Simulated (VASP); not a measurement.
# YAl15N15 (a cell with a defect) in VASP: notebook

YAl15N15 (a cell with a defect) is run at these levels: PBE; tasks: single point.

Program: VASP 6.6.1. These are calculated values, not measurements. Logs are shortened: lines on timing, memory, paths and dates and some standing lists are left out, and cuts for length are marked.

### Step 1. The cell of the first run

The cell holds a defect, 31 atoms: a = 6.260 Å, b = 6.260 Å, c = 10.035 Å, α = 90.00°, β = 90.00°, γ = 120.00°.

### Step 2. Single point, PBE

Contents of INCAR:

```
SYSTEM = YAl15N15
  ALGO = Normal
  EDIFF = 1E-6
  ENCUT = 520
  GGA = PE
  GGA_COMPAT = .FALSE.
  ISIF = 2
  ISMEAR = -1
  LASPH = .TRUE.
  LCHARG = .TRUE.
  LELF = .TRUE.
  LREAL = Auto
  LVHAR = .TRUE.
  LWAVE = .FALSE.
  NBANDS = 86
  NELECT = 128.0
  NELM = 120
  PREC = Accurate
  SIGMA = 0.01
```

Contents of KPOINTS:

```
k-points
0
G
  1 1 1
  0 0 0
```

Contents of POSCAR:

```
YAl15N15
1.0
    6.2595139100      0.0000000600      0.0000000000
   -3.1297570100      5.4208980300      0.0000000000
    0.0000000000      0.0000000000     10.0348065900
Al Y N
15 1 15
Direct
    0.3337386269      0.1683442439      0.1745872214
    0.3405761899      0.1387045053      0.7578868543
    0.1665489096      0.3396804330      0.9972093543
    0.3381683157      0.7047535221      0.2369407899
    0.1238617263      0.7986019971      0.5259129763
    0.3400479528      0.6441336768      0.7540098488
    0.1517049793      0.8159740262      0.9890378963
    0.8257489653      0.1726610509      0.2425186752
    0.7081712568      0.3463488793      0.5183076478
    0.8502603617      0.1468540719      0.7476434082
    0.6801555222      0.3343591688      0.9907176497
    0.8220688818      0.6678315900      0.2425950095
    0.6621625311      0.8574153092      0.5020196408
    0.8202476095      0.6501064826      0.7563033659
    0.6701159290      0.8343222718      0.9988518374
    0.2147354977      0.3595789805      0.4520557481
    0.1776664827      0.3501884704      0.2062580859
    0.3338675504      0.1617667359      0.9600313582
    0.1823741224      0.2770788125      0.6695008957
    0.3450933504      0.7551278324      0.4312500656
    0.1471772164      0.8345174482      0.1793246321
    0.3349988957      0.6628224623      0.9446099349
    0.1565561568      0.7982090729      0.7117296119
    0.8262006323      0.1747638390      0.4338181270
    0.6687505101      0.3388991916      0.1826470678
    0.8456038989      0.1668162626      0.9384906341
    0.6741325459      0.3144873691      0.7019794489
    0.7988303892      0.6529113686      0.4469668608
    0.6673164725      0.8451645714      0.1904222052
    0.8221174603      0.6596277832      0.9407020370
    0.6609949241      0.8203467277      0.6914580702
```

Potentials or basis: VASP PAW PBE potentials, release 64 (Al, Y_sv, N).

Started as:

```sh
$ cat potpaw_PBE.64/Al/POTCAR potpaw_PBE.64/Y_sv/POTCAR potpaw_PBE.64/N/POTCAR > POTCAR
$ mpirun -np 1 vasp_gam > vasp.out
```

OUTCAR:

```text
SYSTEM = YAl15N15
   EDIFF = 1E-6
   ENCUT = 520
   GGA = PE
   ISIF = 2
   ISMEAR = -1
   LASPH = .TRUE.
   LREAL = Auto
   NELECT = 128.0
   NELM = 120
   PREC = Accurate

 ion  position               nearest neighbor table
   1  0.334  0.168  0.175-  21 1.81  25 1.82  17 1.86  18 2.15   3 2.56  11 2.63   7 2.67   4 2.98
                             8 3.14  12 3.17  12 3.24  16 3.26   8 3.27
   2  0.341  0.139  0.758-  19 1.84  27 1.89  23 1.90  18 2.04   7 2.91  11 2.98   5 2.98   6 3.09
                            10 3.10  14 3.11   9 3.13   3 3.15  14 3.16   6 3.17  10 3.17  16 3.61
   3  0.167  0.340  0.997-  22 1.83  26 1.84  18 1.91  17 2.10   1 2.56   6 2.95  11 3.03   7 3.03
                            10 3.04   8 3.08   4 3.12  15 3.12  15 3.14   2 3.15  11 3.23   7 3.23
   4  0.338  0.705  0.237-  21 1.84  29 1.85  17 1.95  20 1.97  16 2.87   7 2.97   1 2.98   8 2.99
                            15 3.00   3 3.12  12 3.12  12 3.15  13 3.19   8 3.27
   5  0.124  0.799  0.526-  20 1.81  23 1.88  28 1.93   9 2.72  14 2.84   2 2.98   6 3.05  13 3.10
                            16 3.16  13 3.21  12 3.28  16 3.35
   6  0.340  0.644  0.754-  31 1.85  23 1.88  22 1.92  19 2.17   3 2.95  14 2.99  15 3.04   5 3.05
                             7 3.06  10 3.09  13 3.09   2 3.09   2 3.17  10 3.17  14 3.27  16 3.40
   7  0.152  0.816  0.989-  30 1.85  22 1.88  18 1.90  21 1.91   1 2.67   2 2.91  14 2.95   4 2.97
                            11 2.98   3 3.03   6 3.06  15 3.08  12 3.11  15 3.19   3 3.23  11 3.28
   8  0.826  0.173  0.243-  29 1.85  25 1.85  24 1.92  17 1.94  16 2.98   4 2.99  11 3.03  15 3.06
                             3 3.08  12 3.11  13 3.11   1 3.14  12 3.15   9 3.19   1 3.27   4 3.27
   9  0.708  0.346  0.518-  24 1.79  28 1.85  27 1.85   5 2.72  14 2.91  13 2.93  10 2.96   2 3.13
                             8 3.19  16 3.20  16 3.20  12 3.28  13 3.36
  10  0.850  0.147  0.748-  31 1.86  27 1.92  26 1.92  19 1.98  13 2.93   9 2.96  14 3.02  15 3.04
                             3 3.04   6 3.09   2 3.10  11 3.12   2 3.17   6 3.17  14 3.25  16 3.57
  11  0.680  0.334  0.991-  30 1.84  26 1.88  18 1.90  25 1.93   1 2.63  14 2.91   2 2.98   7 2.98
                             8 3.03   3 3.03  15 3.10  12 3.11  10 3.12  15 3.16   3 3.23   7 3.28
  12  0.822  0.668  0.243-  21 1.87  29 1.88  25 1.88  28 2.05  15 2.99   7 3.11   8 3.11  11 3.11
                             4 3.12   8 3.15   4 3.15   1 3.17  13 3.22   1 3.24   5 3.28   9 3.28
  13  0.662  0.857  0.502-  24 1.85  20 1.89  31 1.91  28 1.94   9 2.93  10 2.93  16 3.01   6 3.09
                             5 3.10   8 3.11   4 3.19   5 3.21  12 3.22  14 3.23  16 3.35   9 3.36
  14  0.820  0.650  0.756-  30 1.85  23 1.88  31 1.90  27 1.90   5 2.84  11 2.91   9 2.91   7 2.95
                             6 2.99  10 3.02  15 3.04   2 3.11   2 3.16  13 3.23  10 3.25   6 3.27
  15  0.670  0.834  0.999-  30 1.87  22 1.90  26 1.90  29 1.92  12 2.99   4 3.00  14 3.04  10 3.04
                             6 3.04   8 3.06   7 3.08  11 3.10   3 3.12   3 3.14  11 3.16   7 3.19
  16  0.215  0.360  0.452-  24 2.11  20 2.20  19 2.23  17 2.48   4 2.87   8 2.98  13 3.01   5 3.16
                             9 3.20   9 3.20   1 3.26   5 3.35  13 3.35   6 3.40  10 3.57   2 3.61
  17  0.178  0.350  0.206-   1 1.86   8 1.94   4 1.95   3 2.10  16 2.48
  18  0.334  0.162  0.960-   7 1.90  11 1.90   3 1.91   2 2.04   1 2.15
  19  0.182  0.277  0.670-   2 1.84  10 1.98   6 2.17  16 2.23
  20  0.345  0.755  0.431-   5 1.81  13 1.89   4 1.97  16 2.20
  21  0.147  0.835  0.179-   1 1.81   4 1.84  12 1.87   7 1.91
  22  0.335  0.663  0.945-   3 1.83   7 1.88  15 1.90   6 1.92
  23  0.157  0.798  0.712-   5 1.88   6 1.88  14 1.88   2 1.90
  24  0.826  0.175  0.434-   9 1.79  13 1.85   8 1.92  16 2.11
  25  0.669  0.339  0.183-   1 1.82   8 1.85  12 1.88  11 1.93
  26  0.846  0.167  0.938-   3 1.84  11 1.88  15 1.90  10 1.92
  27  0.674  0.314  0.702-   9 1.85   2 1.89  14 1.90  10 1.92
[... 46 lines left out ...]
   TEBEG  =    0.0;   TEEND  =   0.0 temperature during run
   PSTRESS=    0.0 pullay stress
   NELECT =     128.0000    total number of electrons
   NUPDOWN=      -1.0000    fix difference up-down
   EMIN   =  10.00;   EMAX   =-10.00  energy-range for DOS
   EFERMI =   0.00;   METHOD = LEGACY
   ISMEAR =    -1;   SIGMA  =   0.01  broadening in eV -4-tet -1-fermi 0-gaus
   EFERMI_NEDOS =   21; number of points for ismear=-14 and -15
   IALGO  =     38    algorithm
   IMIX   =      4    mixing-type and parameters
     AMIX     =   0.40;   BMIX     =  1.00
     AMIX_MAG =   1.60;   BMIX_MAG =  1.00
  volume/ion in A,a.u.               =      10.98        74.12
  Fermi-wavevector in a.u.,A,eV,Ry     =   1.181511  2.232733 18.993310  1.395969
  Thomas-Fermi vector in A             =   2.317783
   LORBIT       =      0    0 simple, 1 ext, 2 COOP (PROOUT), +10 PAW based schemes
   GGA     = PE    functional components
   LHFCALC =     F    Hartree Fock is set to
   AEXX    =    0.0000 exact exchange contribution
   IVDW    =     0    specifies the selected vdW correction
   LEPSILON=     F    determine dielectric tensor
   LRPA    =     F    only Hartree local field effects (RPA)
 non-spin polarized calculation
  energy-cutoff  :      520.00
  volume of cell :      340.50
 maximum number of plane-waves:      4582
 NGX is ok and might be reduce to    48
   NGX = 23   NGY = 23   NGZ = 37

 number of electron     128.0000000 magnetization

 Free energy of the ion-electron system (eV)
  ---------------------------------------------------
  ext. energy  EPLUGINS =         0.00000000
  ---------------------------------------------------
  free energy    TOTEN  =      -240.05117462 eV

  energy without entropy =     -240.05117462  energy(sigma->0) =     -240.05117462

 E-fermi :   6.1607     XC(G=0): -10.6445

 val. band max:        5.8970578246   @ k =   0.0000   0.0000   0.0000
 cond. band min:       6.7909766318   @ k =   0.0000   0.0000   0.0000
 fundamental gap:      0.8939188072
 Fermi energy:         6.1607037234

 k-point     1 :       0.0000    0.0000    0.0000
  band No.  band energies     occupation
      1     -34.3550      2.00000
      2     -14.7918      2.00000
      3     -14.7537      2.00000
      4     -14.5568      2.00000
      5      -9.0186      2.00000
      6      -8.2773      2.00000
[... 68 lines left out ...]
     75      11.4686      0.00000
     76      11.7653      0.00000
 [bands above 76 left out]

------------------------ aborting loop because EDIFF is reached ----------------------------------------

  FORCE on cell =-STRESS in cart. coord.  units (eV):
  Direction    XX          YY          ZZ          XY          YZ          ZX
  --------------------------------------------------------------------------------------
  -------------------------------------------------------------------------------------
  Total       -4.9809364     -3.2437538    -36.3634780      1.6272833     -7.7119571      5.9580831
  in kB      -23.4369300    -15.2629194   -171.1020217      7.6568985    -36.2872729     28.0347240
  external PRESSURE =     -69.9339570 kB  Pullay stress =       0.0000000 kB

 VOLUME and BASIS-vectors are now :
 -----------------------------------------------------------------------------
  energy-cutoff  :      520.00
  volume of cell :      340.50
      direct lattice vectors                 reciprocal lattice vectors
     6.259513910  0.000000060  0.000000000     0.159756813  0.092235641  0.000000000
    -3.129757010  5.420898030  0.000000000    -0.000000002  0.184471279  0.000000000
     0.000000000  0.000000000 10.034806590     0.000000000  0.000000000  0.099653141

 POSITION                                       TOTAL-FORCE (eV/Angst)
 -----------------------------------------------------------------------------------
      1.56216      0.91258      1.75195         0.013961     -0.019709     -0.159699
      1.69773      0.75190      7.60525        -0.148471      0.143966      0.047278
     -0.02060      1.84137     10.00680        -0.025470     -0.019665     -0.080232
     -0.08894      3.82040      2.37765         0.045735     -0.122243     -0.024070
     -1.72412      4.32914      5.27744         0.187162     -0.406258     -0.086683
      0.11255      3.49178      7.56634        -0.064962     -0.327140     -0.336093
[... 23 lines left out ...]
      3.08158      3.57577      9.43976         0.016756     -0.004071     -0.023608
      1.57002      4.44702      6.93865        -0.045106      0.053323     -0.010239
 -----------------------------------------------------------------------------------
    total drift:                                0.004520      0.013027      0.012324

  FREE ENERGIE OF THE ION-ELECTRON SYSTEM (eV)
  ---------------------------------------------------
  free  energy   TOTEN  =      -240.0511746220 eV

  energy  without entropy=     -240.0511746220  energy(sigma->0) =     -240.05117462
```

Wall time 78 s (1 thread of Intel Xeon 8481C, shared host); peak memory 0.41 GiB.

What came out:

- Free energy: -240.0512 eV
- Largest force: 1.815 eV/Å

Forces on the atoms (eV/Å):
```
Al   0.014 -0.020 -0.160
Al  -0.148  0.144  0.047
Al  -0.025 -0.020 -0.080
Al   0.046 -0.122 -0.024
Al   0.187 -0.406 -0.087
Al  -0.065 -0.327 -0.336
Al   0.050 -0.032 -0.032
Al   0.053 -0.023 -0.045
Al   0.257  0.034 -0.020
Al   0.092  0.077 -0.058
Al   0.018 -0.005  0.020
Al   0.023 -0.001 -0.087
Al   0.050 -0.060  0.079
Al  -0.064  0.070 -0.047
Al  -0.074 -0.025 -0.136
Y    0.215 -0.214  0.089
N    0.018 -0.047 -0.020
N    0.037 -0.021  0.146
N   -0.863  1.106  1.151
N    0.176 -0.211 -0.011
N    0.059 -0.051  0.022
N   -0.042 -0.061 -0.214
N   -0.113  0.287 -0.079
N    0.143 -0.100 -0.010
N    0.026 -0.001  0.064
N   -0.065 -0.015  0.000
N   -0.087  0.002 -0.066
N    0.119  0.028 -0.008
N   -0.007 -0.037 -0.067
N    0.017 -0.004 -0.024
N   -0.045  0.053 -0.010
```

Levels at points of the mesh, in eV from the Fermi level:
```tsv
k point	band 62	band 63	band 64	band 65	band 66	band 67
(0.00, 0.00, 0.00)	-0.38	-0.29	-0.26	0.63	2.95	3.64
```

Caveat: the k points lie up to 1.16 Å⁻¹ apart, too coarse for converged energies, forces and pressures; the cell carries a net charge on a neutralising background, which shifts energy and pressure; the cell is charged against a uniform background, so pressure and absolute levels hang on convention.

### Step 3. Single point, PBE

Contents of INCAR:

```
PREC = Accurate
ENCUT = 520
EDIFF = 1E-6
ISMEAR = -1
SIGMA = 0.01
LREAL = Auto
LASPH = True
NELM = 120
ALGO = Normal
ISIF = 2
LWAVE = False
LCHARG = False
GGA = PE
NELECT = 128.0
NBANDS = 86
GGA_COMPAT = False
```

Contents of KPOINTS:

```
Automatic mesh
0
Gamma
  1 1 1
```

Contents of POSCAR:

```
YAl15N15
1.0
    6.2595139100      0.0000000600      0.0000000000
   -3.1297570100      5.4208980300      0.0000000000
    0.0000000000      0.0000000000     10.0348065900
Al Y N
15 1 15
Direct
    0.3347380164      0.1705864923      0.1811667204
    0.3479946217      0.1227479239      0.7526563599
    0.1714389681      0.3412768474      0.9993564809
    0.3416455753      0.7163761351      0.2363741621
    0.1291290807      0.8405212507      0.5284316098
    0.3642655378      0.6780987131      0.7705876472
    0.1508178875      0.8193146166      0.9884524341
    0.8238485901      0.1750019914      0.2433026465
    0.6846509925      0.3424462052      0.5170555061
    0.8388907127      0.1384772312      0.7483231423
    0.6795268611      0.3343600911      0.9873340269
    0.8216835837      0.6674290737      0.2452314330
    0.6620064621      0.8632477376      0.4950458143
    0.8246779833      0.6427765162      0.7563486084
    0.6793795069      0.8364293027      1.0040825311
    0.2089184350      0.3819730561      0.4442731367
    0.1796632407      0.3547238813      0.2046295543
    0.3330472499      0.1633653640      0.9489775328
    0.2035314421      0.1613537061      0.6026157002
    0.3426760256      0.7772457545      0.4290411540
    0.1456120278      0.8389132144      0.1758959661
    0.3432761832      0.6690954081      0.9544994130
    0.1530883435      0.7680908159      0.7142603034
    0.8182038881      0.1830674448      0.4316232666
    0.6684162746      0.3386674956      0.1767942395
    0.8531716592      0.1678465346      0.9362086768
    0.6829913990      0.3139391203      0.7037083313
    0.7873122224      0.6500504037      0.4445670138
    0.6713109708      0.8487529067      0.1916887967
    0.8222408271      0.6596879209      0.9397238418
    0.6640717948      0.8138627467      0.6895032742
```

Potentials or basis: VASP PAW PBE potentials, release 64 (Al, Y_sv, N).

Started as:

```sh
$ cat potpaw_PBE.64/Al/POTCAR potpaw_PBE.64/Y_sv/POTCAR potpaw_PBE.64/N/POTCAR > POTCAR
$ mpirun -np 1 vasp_gam > vasp.out
```

Wall time 94 s (1 thread of Intel Xeon 8481C, shared host); peak memory 0.43 GiB.

The run converged. Its results:

```yaml
Free_energy: -239.0404 eV
Largest_force: 0.020 eV/Å
```

Forces in eV/Å, atoms in the order of the input:
```
Al  -0.005  0.008  0.001
Al   0.009 -0.002  0.014
Al   0.004  0.001  0.000
Al   0.003 -0.002  0.004
Al  -0.003 -0.007  0.000
Al  -0.003  0.004 -0.003
Al   0.004  0.004  0.001
Al   0.007  0.001  0.007
Al   0.002  0.005  0.011
Al  -0.002  0.001 -0.005
Al  -0.003 -0.001 -0.002
Al   0.003  0.002 -0.004
Al   0.003 -0.007 -0.002
Al  -0.001 -0.006 -0.007
Al  -0.002  0.001  0.003
Y    0.000  0.010 -0.011
N   -0.004  0.002 -0.002
N    0.003 -0.003 -0.005
N   -0.002 -0.002  0.003
N    0.001 -0.002 -0.001
N    0.001 -0.006  0.005
N   -0.001  0.002  0.006
N   -0.013  0.001 -0.008
N   -0.005 -0.011 -0.003
N    0.008  0.001  0.005
N   -0.004 -0.001  0.011
N   -0.007  0.007 -0.003
N   -0.005  0.006 -0.005
N    0.000  0.002 -0.001
N    0.000  0.003 -0.001
N    0.014 -0.010 -0.009
```

Levels at points of the mesh, in eV from the Fermi level:
```csv
k point,band 62,band 63,band 64,band 65,band 66,band 67
"(0.00, 0.00, 0.00)",-0.74,-0.56,-0.35,0.88,2.39,3.12
```

Caveat: the k points lie up to 1.16 Å⁻¹ apart, too coarse for converged energies, forces and pressures; the cell carries a net charge on a neutralising background, which shifts energy and pressure; the cell is charged against a uniform background, so pressure and absolute levels hang on convention.

### Step 4. Single point, PBE, collinear spin

Contents of INCAR:

```
SYSTEM = YAl15N15
  PREC = Accurate
  ENCUT = 520
  EDIFF = 1E-6
  ISMEAR = -1
  SIGMA = 0.01
  LREAL = Auto
  LASPH = .TRUE.
  NELM = 200
  ALGO = Normal
  ISIF = 2
  LWAVE = .FALSE.
  LCHARG = .FALSE.
  ISPIN = 2
  MAGMOM = 0.01 0 0 0 0 0.03 0 0 0 0.01 0 0 0 0 0 0.01 0.01 0.01 0.16 0 0.01 0.04 0.03 0 0.02 0.03 0 0.01 0.01 0.01 0.01
  LORBIT = 11
  NUPDOWN = 1.0
  LMAXMIX = 4
  GGA = PE
  NBANDS = 90
  GGA_COMPAT = .FALSE.
```

Contents of KPOINTS:

```
Automatic mesh
0
G
  1 1 1
  0 0 0
```

Contents of POSCAR:

```
YAl15N15
1.0
    6.2595139100      0.0000000600      0.0000000000
   -3.1297570100      5.4208980300      0.0000000000
    0.0000000000      0.0000000000     10.0348065900
Al Y N
15 1 15
Direct
    0.3411797933      0.1749243344      0.2284650909
    0.3430819815      0.1459951792      0.7438707396
    0.1721403065      0.3331385279      1.0002594380
    0.3405970316      0.7000054158      0.2392948961
    0.1505695567      0.8382280880      0.5180004172
    0.3390553730      0.6473268747      0.7632514819
    0.1644073808      0.8313585618      0.9905128625
    0.8159145475      0.1709578276      0.2383420127
    0.6373271876      0.3297669412      0.5095267113
    0.8496199334      0.1634784392      0.7564661991
    0.6718709085      0.3366172818      0.9897100568
    0.8329835568      0.6744843621      0.2475723850
    0.6588875612      0.8476379624      0.4970353893
    0.8327071086      0.6565275588      0.7546270007
    0.6738245400      0.8343165532      1.0012361384
    0.1630005567      0.3479500961      0.4520095090
    0.1662116799      0.3471334417      0.2028984796
    0.3364575058      0.1657098095      0.9403871331
    0.2975112924      0.1640073245      0.5626794049
    0.3439591376      0.7388829226      0.4298209399
    0.1609406217      0.8444307502      0.1803972985
    0.3407259683      0.6653628162      0.9543645823
    0.1587844654      0.7909903427      0.7137355300
    0.7755244118      0.1627857504      0.4277200524
    0.6703619676      0.3475263599      0.1781153412
    0.8415041941      0.1659835593      0.9476707812
    0.6912438182      0.3325808655      0.7042199505
    0.8193174740      0.6680749077      0.4428919442
    0.6702884331      0.8418055338      0.1892704142
    0.8311354897      0.6681560749      0.9414960732
    0.6715096603      0.8272489051      0.6921331206
```

Started as:

```sh
$ cat potpaw_PBE.64/Al/POTCAR potpaw_PBE.64/Y_sv/POTCAR potpaw_PBE.64/N/POTCAR > POTCAR
$ mpirun -np 1 vasp_gam > vasp.out
```

Wall time 3.5 min (1 thread of Intel Xeon (Emerald Rapids), shared host); peak memory 0.56 GiB.

The run converged. Its results:

| Item | Value |
| --- | --- |
| Free energy | -217.8913 eV |
| Pressure | 8.9 GPa |
| Largest force | 1.588 eV/Å |
| Net moment | 1.00 μB per cell |
| Site moments | Al +0.08, +0.00, +0.01, -0.00 (each value once); Y +0.10; N +0.03, +0.00, +0.10, -0.00, +0.02, +0.01 (each value once) μB |
| Valence electrons inside the program's atomic spheres | Al 0.80, 0.77, 0.79, 0.76, 0.82, 0.81 (each value once); Y 10.69; N 3.83, 3.87, 3.90, 3.88, 3.91, 3.89, 3.81, 3.92 (each value once) |

Forces on the atoms (eV/Å):
```
Al  -0.093  0.002 -0.137
Al  -0.111  0.132 -0.070
Al  -0.042 -0.001  0.021
Al  -0.028 -0.052  0.025
Al   0.086 -0.178 -0.039
Al  -0.080  0.035 -0.076
Al  -0.024  0.009  0.001
Al  -0.072 -0.023  0.031
Al  -0.081 -0.057  0.262
Al  -0.115  0.045  0.190
Al  -0.036  0.019  0.003
Al  -0.019 -0.020  0.025
Al  -0.034 -0.089 -0.025
Al  -0.049  0.057  0.083
Al  -0.036 -0.007  0.049
Y   -0.122 -0.102  0.052
N   -0.094  0.000 -0.001
N   -0.042  0.013  0.035
N    1.335  0.220 -0.832
N    0.047 -0.127 -0.053
N   -0.016 -0.035  0.007
N   -0.028 -0.005 -0.072
N   -0.152  0.126 -0.016
N   -0.109 -0.063  0.074
N   -0.051 -0.005  0.022
N   -0.045 -0.018  0.116
N    0.043  0.111  0.248
N    0.008 -0.062  0.050
N   -0.036 -0.026  0.039
N   -0.043  0.034  0.051
N    0.039  0.069 -0.064
```

Stress tensor (GPa, compression positive):
```
11.32  0.11  3.07
 0.11 13.37 -2.17
 3.07 -2.17  2.10
```

Caveat: the k points lie up to 1.16 Å⁻¹ apart, too coarse for converged energies, forces and pressures; the total moment is fixed, so each spin has its own Fermi level and the state may be an excited one.
